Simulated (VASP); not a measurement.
# SnO in VASP: single point with PBE+D3(BJ)

Aim: the single point of SnO with PBE+D3(BJ).

Everything below comes from runs of VASP 6.6.1. Logs are shortened: lines on timing, memory, paths and dates and some standing lists are left out, and cuts for length are marked.

**1. The cell of the first run**

The cell holds a slab with vacuum, 8 atoms: a = 3.936 Å, b = 3.377 Å, c = 22.828 Å, α = 90.00°, β = 90.00°, γ = 90.00°.

**2. Single point, PBE+D3(BJ) (layers slid over each other)**

INCAR reads:

```
  PREC = Accurate
  ENCUT = 520
  EDIFF = 1E-6
  ISMEAR = 0
  SIGMA = 0.05
  LREAL = False
  LASPH = True
  NELM = 120
  ALGO = Normal
  ISIF = 2
  LWAVE = False
  LCHARG = False
  LDIPOL = True
  IDIPOL = 3
  DIPOL = 0.5 0.5 0.401
  GGA = PE
  IVDW = 12
  NBANDS = 50
  GGA_COMPAT = False
  NELMDL = -8
```

KPOINTS reads:

```
Automatic mesh
0
Gamma
  7 8 1
```

POSCAR reads:

```
SnO
1.0
    3.9358612983      0.0000000000      0.0000000000
    0.0000000000      3.3769312953      0.0000000000
    0.0000000000      0.0000000000     22.8281655400
Sn O
4 4
Direct
    0.1287870307      0.2500000000      0.3138264771
    0.6287870307      0.7500000000      0.1971249066
   -0.0378796360      0.2500000000      0.6057501868
    0.4621203640      0.7500000000      0.4890486163
    0.4312129693      0.7500000000      0.2846494643
   -0.0687870307      0.2500000000      0.2263019194
    0.2645463026      0.7500000000      0.5765731740
   -0.2354536974      0.2500000000      0.5182256291
```

Potentials or basis: VASP PAW PBE potentials, release 64 (Sn_d, O).

The run is started by

```
$ cat potpaw_PBE.64/Sn_d/POTCAR potpaw_PBE.64/O/POTCAR > POTCAR
$ mpirun -np 1 vasp_std > vasp.out
```

OUTCAR:

```text
PREC = Accurate
   ENCUT = 520
   EDIFF = 1E-6
   ISMEAR = 0
   LREAL = False
   LASPH = True
   NELM = 120
   ISIF = 2
   GGA = PE
   IVDW = 12
   NELMDL = -8
 IVDW          = 12

 ion  position               nearest neighbor table
   1  0.129  0.250  0.314-   6 2.14   5 2.17   5 2.17   2 3.72   2 3.72   2 3.72   2 3.72
   2  0.629  0.750  0.197-   5 2.14   6 2.17   6 2.17   1 3.72   1 3.72   1 3.72   1 3.72
   3  0.962  0.250  0.606-   8 2.14   7 2.17   7 2.17   4 3.72   4 3.72   4 3.72   4 3.72
   4  0.462  0.750  0.489-   7 2.14   8 2.17   8 2.17   3 3.72   3 3.72   3 3.72   3 3.72
   5  0.431  0.750  0.285-   2 2.14   1 2.17   1 2.17
   6  0.931  0.250  0.226-   1 2.14   2 2.17   2 2.17
   7  0.265  0.750  0.577-   4 2.14   3 2.17   3 2.17
   8  0.765  0.250  0.518-   3 2.14   4 2.17   4 2.17

  LATTYP: Found a simple orthorhombic cell.
 ALAT       =     3.3769312953
 B/A-ratio  =     1.1655141767
 C/A-ratio  =     6.7600325691

  Lattice vectors:

 A1 = (   0.0000000000,  -3.3769312953,   0.0000000000)
 A2 = (   3.9358612983,   0.0000000000,   0.0000000000)
 A3 = (   0.0000000000,   0.0000000000,  22.8281655400)

Analysis of symmetry for initial positions (statically):
=====================================================================
 Subroutine PRICEL returns:
 Original cell was already a primitive cell.

 Routine SETGRP: Setting up the symmetry group for a
 simple orthorhombic supercell.

 Subroutine GETGRP returns: Found  2 space group operations
 (whereof  1 operations were pure point group operations)
 out of a pool of  8 trial point group operations.

The static configuration has the point symmetry C_1 .
 The point group associated with its full space group is C_1h.

Analysis of symmetry for dynamics (positions and initial velocities):
=====================================================================
 Subroutine PRICEL returns:
 Original cell was already a primitive cell.

 Routine SETGRP: Setting up the symmetry group for a
 simple orthorhombic supercell.

 Subroutine GETGRP returns: Found  2 space group operations
 (whereof  1 operations were pure point group operations)
 out of a pool of  8 trial point group operations.

The dynamic configuration has the point symmetry C_1 .
 The point group associated with its full space group is C_1h.

 Subroutine INISYM returns: Found  2 space group operations
 (whereof  1 operations are pure point group operations),
 and found     1 'primitive' translations

----------------------------------------------------------------------------------------

                                     Primitive cell

  volume of cell :     303.4122

  direct lattice vectors                    reciprocal lattice vectors
     3.935861298  0.000000000  0.000000000     0.254073994  0.000000000  0.000000000
     0.000000000  3.376931295  0.000000000     0.000000000  0.296126842  0.000000000
     0.000000000  0.000000000 22.828165540     0.000000000  0.000000000  0.043805535

  length of vectors
     3.935861298  3.376931295 22.828165540     0.254073994  0.296126842  0.043805535

  position of ions in fractional coordinates (direct lattice)
     0.128787031  0.250000000  0.313826477
     0.628787031  0.750000000  0.197124907
     0.962120364  0.250000000  0.605750187
     0.462120364  0.750000000  0.489048616
     0.431212969  0.750000000  0.284649464
     0.931212969  0.250000000  0.226301919
     0.264546303  0.750000000  0.576573174
     0.764546303  0.250000000  0.518225629

  ion indices of the primitive-cell ions
   primitive index   ion index
                 1           1
                 2           2
                 3           3
                 4           4
                 5           5
                 6           6
                 7           7
                 8           8

----------------------------------------------------------------------------------------

 KPOINTS: Automatic mesh

Automatic generation of k-mesh.
 Grid dimensions read from file:
 generate k-points for:    7    8    1

 Generating k-lattice:

  Cartesian coordinates                     Fractional coordinates (reciprocal lattice)
     0.036296285  0.000000000  0.000000000     0.142857143  0.000000000  0.000000000
     0.000000000  0.037015855  0.000000000     0.000000000  0.125000000  0.000000000
     0.000000000  0.000000000  0.043805535     0.000000000  0.000000000  1.000000000

  Length of vectors
     0.036296285  0.037015855  0.043805535

  Shift w.r.t. Gamma in fractional coordinates (k-lattice)
     0.000000000  0.000000000  0.000000000

 Subroutine IBZKPT returns following result:
 ===========================================

 Found     20 irreducible k-points:

 Following reciprocal coordinates:
            Coordinates               Weight
  0.000000  0.000000  0.000000      1.000000
  0.142857  0.000000  0.000000      2.000000
  0.285714  0.000000  0.000000      2.000000
  0.428571  0.000000  0.000000      2.000000
  0.000000  0.125000  0.000000      2.000000
  0.142857  0.125000  0.000000      4.000000
[... 12 lines left out ...]
  0.285714  0.500000  0.000000      2.000000
  0.428571  0.500000  0.000000      2.000000
   k-points           NKPTS =     20   k-points in BZ     NKDIM =     20   number of bands    NBANDS=     50
   number of dos      NEDOS =    301   number of ions     NIONS =      8
   total plane-waves  NPLWV = 151200
   dimension x,y,z NGX =    30 NGY =   28 NGZ =  180
   dimension x,y,z NGXF=    60 NGYF=   56 NGZF=  360
   ions per type =               4   4
   NGX,Y,Z   is equivalent  to a cutoff of  12.67, 13.78, 13.11 a.u.
   NGXF,Y,Z  is equivalent  to a cutoff of  25.34, 27.57, 26.22 a.u.
 SYSTEM =  unknown system
   PREC   = accura    normal or accurate (medium, high low for compatibility)
   ISTART =      0    job   : 0-new  1-cont  2-samecut
   ICHARG =      2    charge: 1-file 2-atom 10-const
   ISPIN  =      1    spin polarized calculation?
   LNONCOLLINEAR =      F non collinear calculations
   LSORBIT =      F    spin-orbit coupling
   LASPH  =      T    aspherical Exc in radial PAW
   ENCUT  =  520.0 eV  38.22 Ry    6.18 a.u.   7.32  6.28 42.45*2*pi/ulx,y,z
   NELM   =    120;   NELMIN=  2; NELMDL= -8     # of ELM steps
   EDIFF  = 0.1E-05   stopping-criterion for ELM
   LREAL  =      F    real-space projection
   EDIFFG = 0.1E-04   stopping-criterion for IOM
   NSW    =      0    number of steps for IOM
   IBRION =     -1    ionic relax: 0-MD 1-quasi-New 2-CG
   NFREE  =      0    steps in history (QN), initial steepest desc. (CG)
   ISIF   =      2    stress and relaxation
   ISYM   =      2    0-nonsym 1-usesym 2-fastsym
   POTIM  = 0.5000    time-step for ionic-motion
   TEBEG  =    0.0;   TEEND  =   0.0 temperature during run
   PSTRESS=    0.0 pullay stress
   NELECT =      80.0000    total number of electrons
   NUPDOWN=      -1.0000    fix difference up-down
   EMIN   =  10.00;   EMAX   =-10.00  energy-range for DOS
   EFERMI =   0.00;   METHOD = LEGACY
   ISMEAR =     0;   SIGMA  =   0.05  broadening in eV -4-tet -1-fermi 0-gaus
   EFERMI_NEDOS =   21; number of points for ismear=-14 and -15
   IALGO  =     38    algorithm
   IMIX   =      4    mixing-type and parameters
     AMIX     =   0.40;   BMIX     =  1.00
     AMIX_MAG =   1.60;   BMIX_MAG =  1.00
  volume/ion in A,a.u.               =      37.93       255.94
  Fermi-wavevector in a.u.,A,eV,Ry     =   1.049769  1.983776 14.993829  1.102015
  Thomas-Fermi vector in A             =   2.184745
   LORBIT       =      0    0 simple, 1 ext, 2 COOP (PROOUT), +10 PAW based schemes
   GGA     = PE    functional components
   LHFCALC =     F    Hartree Fock is set to
   AEXX    =    0.0000 exact exchange contribution
   IVDW    =    12    specifies the selected vdW correction
   LEPSILON=     F    determine dielectric tensor
   LRPA    =     F    only Hartree local field effects (RPA)
 non-spin polarized calculation
 Gauss-broadening in eV      SIGMA  =   0.05
  energy-cutoff  :      520.00
  volume of cell :      303.41
 maximum number of plane-waves:      8223
 NGX is ok and might be reduce to    30
   NGX = 15   NGY = 13   NGZ = 85

 number of electron      80.0000018 magnetization

 dipolmoment           0.000000      0.000000     -0.004393 electrons x Angstroem

 Free energy of the ion-electron system (eV)
  ---------------------------------------------------
  ext. energy  EPLUGINS =         0.00000000
  ---------------------------------------------------
  free energy    TOTEN  =       -44.78787830 eV

  energy without entropy =      -44.78787830  energy(sigma->0) =      -44.78787830

 E-fermi :   0.0213     XC(G=0):  -5.5798

 val. band max:       -0.2153418504   @ k =   0.2857   0.3750   0.0000
 cond. band min:       2.1440557024   @ k =   0.4286   0.0000   0.0000
 fundamental gap:      2.3593975528
 Fermi energy:         0.0213303533

 k-point     1 :       0.0000    0.0000    0.0000
  band No.  band energies     occupation
      1     -20.8586      2.00000
      2     -20.7993      2.00000
      3     -20.5512      2.00000
      4     -20.4916      2.00000
      5     -20.4873      2.00000
      6     -20.4483      2.00000
[... 42 lines left out ...]
     49       5.9248      0.00000
     50       6.2478      0.00000

 k-point     2 :       0.1429    0.0000    0.0000
  band No.  band energies     occupation
      1     -20.8480      2.00000
      2     -20.7887      2.00000
      3     -20.5670      2.00000
      4     -20.5075      2.00000
      5     -20.4806      2.00000
      6     -20.4495      2.00000
[... 946 lines left out ...]
 k-point    20 :       0.4286    0.5000    0.0000
  band No.  band energies     occupation
      1     -20.8583      2.00000
      2     -20.8560      2.00000
      3     -20.7990      2.00000
      4     -20.7959      2.00000
      5     -20.4544      2.00000
      6     -20.4541      2.00000
[... 42 lines left out ...]
     49       6.6347      0.00000
     50       6.7659      0.00000

------------------------ aborting loop because EDIFF is reached ----------------------------------------

 vacuum level on the upper side and lower side of the slab       (xc-potential included)        -0.183        -0.117

 Edisp (eV)   -1.33691

 E8    (eV) :    -0.5942

  FORCE on cell =-STRESS in cart. coord.  units (eV):
  Direction    XX          YY          ZZ          XY          YZ          ZX
  --------------------------------------------------------------------------------------
  -------------------------------------------------------------------------------------
  Total      -0.00500     0.03691    -0.23840     0.00000     0.00000     0.07403
  in kB      -0.02640     0.19491    -1.25890     0.00000     0.00000     0.39089
  external pressure =       -0.36 kB  Pullay stress =        0.00 kB

 VOLUME and BASIS-vectors are now :
 -----------------------------------------------------------------------------
  energy-cutoff  :      520.00
  volume of cell :      303.41
      direct lattice vectors                 reciprocal lattice vectors
     3.935861298  0.000000000  0.000000000     0.254073994  0.000000000  0.000000000
     0.000000000  3.376931295  0.000000000     0.000000000  0.296126842  0.000000000
     0.000000000  0.000000000 22.828165540     0.000000000  0.000000000  0.043805535

 POSITION                                       TOTAL-FORCE (eV/Angst)
 -----------------------------------------------------------------------------------
      0.50689      0.84423      7.16408        -0.036335      0.000000      0.184293
      2.47482      2.53270      4.50000        -0.028950      0.000000     -0.069312
      3.78677      0.84423     13.82817        -0.031254      0.000000      0.065866
      1.81884      2.53270     11.16408        -0.007128      0.000000     -0.176648
      1.69719      2.53270      6.49803         0.021528      0.000000      0.018306
      3.66513      0.84423      5.16606         0.025121      0.000000     -0.016534
      1.04122      2.53270     13.16211         0.024229      0.000000      0.005825
      3.00915      0.84423     11.83014         0.032789      0.000000     -0.011797
 -----------------------------------------------------------------------------------
    total drift:                               -0.001468     -0.000000     -0.000058

  FREE ENERGIE OF THE ION-ELECTRON SYSTEM (eV)
  ---------------------------------------------------
  free  energy   TOTEN  =       -46.1247845423 eV

  energy  without entropy=      -46.1247845423  energy(sigma->0) =      -46.12478454

 vacuum level on the upper side and lower side of the slab         4.945         5.014
```

It took 18 min on 1 thread of Oxide Virtual Turin-like, shared host; peak memory 0.49 GiB.

What came out:

- Free energy: -46.1248 eV
- Largest force: 0.188 eV/Å
- Band gap on the k mesh: 2.36 eV (least direct gap 2.69 eV)
- Dispersion energy per atom: -0.167 eV

Forces in eV/Å, atoms in the order of the input:
```
Sn  -0.036  0.000  0.184
Sn  -0.029  0.000 -0.069
Sn  -0.031  0.000  0.066
Sn  -0.007  0.000 -0.177
O    0.022  0.000  0.018
O    0.025  0.000 -0.017
O    0.024  0.000  0.006
O    0.033  0.000 -0.012
```

Levels at points of the mesh, in eV from the valence-band top:
```csv
k point,band 36,band 37,band 38,band 39,band 40,band 41,band 42,band 43,band 44,band 45
"(0.00, 0.00, 0.00)",-2.05,-1.47,-1.38,-0.51,-0.04,3.34,3.56,3.62,4.44,4.92
"(0.00, 0.50, 0.00)",-2.01,-0.44,-0.40,-0.36,-0.31,2.51,2.51,2.68,2.68,6.17
```

Caveat: the cell differs from its parent crystal (layers slid over each other); spin-orbit coupling is left out, which moves the levels of the heavy elements.
